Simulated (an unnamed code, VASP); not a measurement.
## Two plane-wave programs on Al3Cu

```
CELL_PARAMETERS angstrom
3.92415 0.00000 0.00000
0.00000 3.92415 0.00000
0.00000 0.00000 3.92415
ATOMIC_POSITIONS crystal
Al 0.00000 0.50000 0.50000
Al 0.50000 0.00000 0.50000
Al 0.50000 0.50000 0.00000
Cu 0.00000 0.00000 0.00000
```

Alike in both runs: task single point; functional LDA; k mesh 7 × 7 × 7; occupations fermi-dirac, width 0.1 eV; no spin polarisation.

```csv
,VASP,unnamed code
version,VASP 6.6.1,unnamed code
potentials or method,"VASP PAW LDA potentials, release 64 (Al, Cu), cutoff 600 eV","plane waves, PAW"
valence electrons in the cell,20,28
```

```tsv
	VASP	unnamed code	unnamed code less VASP
gap on the k mesh at the Fermi level (eV)	none	none	-
pressure (GPa)	-5.0	-5.2	-0.23
```

LDA's correlation is that of Perdew and Zunger in VASP and of Perdew and Wang (1992) in the unnamed code. A gap of «none» marks a metal or a gap that the smearing closes. VASP's potentials hold 20 valence electrons a cell and the unnamed code's 28, so a difference there can come from the potentials and not from the codes.
